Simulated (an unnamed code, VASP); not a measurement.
One calculation of Cu, two programs

The input INCAR:

```
PREC = Accurate
ENCUT = 520
EDIFF = 1E-6
ISMEAR = -1
SIGMA = 0.1
LREAL = False
LASPH = True
NELM = 60
ALGO = Normal
ISIF = 2
LWAVE = False
LCHARG = False
GGA = CA
NBANDS = 12
```

Contents of KPOINTS:

```
regular mesh
0
Gamma
  15 15 15
```

The input POSCAR:

```
Cu
1.0
    0.0000000000      1.7588202533      1.7588202533
    1.7588202533      0.0000000000      1.7588202533
    1.7588202533      1.7588202533      0.0000000000
Cu
1
Direct
    0.0000000000      0.0000000000      0.0000000000
```

Input for the unnamed code:

```yaml
crystal:
  lattice:
    - [0.0, 1.7588202533, 1.7588202533]
    - [1.7588202533, 0.0, 1.7588202533]
    - [1.7588202533, 1.7588202533, 0.0]
  atoms:
    - { symbol: Cu, position: [0.0, 0.0, 0.0] }
hamiltonian:
  xc: lda
  pseudopotentials:
    kind: paw
    paw:
      Cu: "pseudopotentials/Cu.paw"
basis:
  ecutwfc: 500
  fft_grid_basis: typed
kpoints:
  mp_grid: { grid: [15, 15, 15], shift: [0, 0, 0] }
magnetization:
  spin_polarized: false
scf:
  occupations: { method: fermi_dirac, width: 0.1 }
  lower_state_search: "off"
output:
  stress: true
  write_density: true
  write_potential: true
  elf: true
  volumetric_format: npy
```

Alike in both runs: task single point; functional LDA; k mesh 15 × 15 × 15; occupations fermi-dirac, width 0.1 eV; no spin polarisation.

|  | VASP | unnamed code |
| --- | --- | --- |
| version | VASP 6.6.1 | unnamed code |
| potentials or method | VASP PAW LDA potentials, release 64 (Cu), cutoff 520 eV | plane waves (500 eV) with PAW, scalar-relativistic |
| valence electrons in the cell | 11 | 19 |

The unnamed code gave:

| Item | Value |
| --- | --- |
| pressure (GPa) | 0.0 |

**Question.** Estimate VASP's values.

**Answer.** Pressure (GPa): 0.9.

LDA's correlation is that of Perdew and Zunger in VASP and of Perdew and Wang (1992) in the unnamed code. VASP's potentials hold 11 valence electrons a cell and the unnamed code's 19, so a difference there can come from the potentials and not from the codes.

How long it took:

|  | unnamed code | VASP |
| --- | --- | --- |
| wall time | 1.7 s | not given |
| run on | 2 threads | 1 core |
| processor | Arm Neoverse N1 | AMD EPYC 7R13 (Zen 3) |
| launch command | `dft run input.yaml --threads 2 --pin off --max-ram 5120MiB --backend cpu --events-out ev --progress --plain --runs-dir out` | `mpirun -np 1 vasp_std > vasp.out` |

Each time is that of a single run on a shared host, so it is rough. A run may also have computed things that aren't shown. The unnamed code was a development build.
